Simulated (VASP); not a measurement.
A run of VASP 6.6.1 is set up as follows.

File INCAR:

```
PREC = Accurate
ENCUT = 500
EDIFF = 1E-6
ISMEAR = 0
SIGMA = 0.15
LREAL = F
LASPH = T
NELM = 120
ALGO = Normal
ISIF = 2
LWAVE = F
LCHARG = F
GGA = PE
NBANDS = 18
GGA_COMPAT = F
```

File KPOINTS:

```
Automatic mesh
0
Gamma
  14 14 14
```

File POSCAR:

```
BiTe
1.0
    0.0000000000      3.4938000000      3.3644000000
    3.4938000000      0.0000000000      3.3644000000
    3.4938000000      3.4938000000      0.0000000000
Bi Te
1 1
Direct
    0.0000000000      0.0000000000      0.0000000000
    0.5000000000      0.5000000000      0.5000000000
```

Potentials or basis: VASP PAW PBE potentials, release 64 (Bi_d, Te).

Launch:

```console
$ cat potpaw_PBE.64/Bi_d/POTCAR potpaw_PBE.64/Te/POTCAR > POTCAR
$ mpirun -np 1 vasp_std > vasp.out
```

Q: Estimate the band gap on the k mesh.

A: Zero (an odd number of electrons rules out a gap without spin polarisation).

Q: Predict the pressure.

A: -5.4 GPa.

Stress tensor (GPa, compression positive):
```
-5.86  0.00  0.00
 0.00 -5.86  0.00
 0.00  0.00 -4.54
```

Caveat: the cell differs from its parent crystal (strain +0.080 along x and y, +0.040 along z); the cell stands under tension; spin-orbit coupling is left out, which moves the levels of the heavy elements; an odd number of electrons without spin polarisation forces a metal; a magnetic or distorted state may lie lower.

Run time: the PBE single point behind this (2 atoms in its input) took 3.8 min on one MPI rank of Intel Xeon 8481C. The host was shared, so the time is rough.
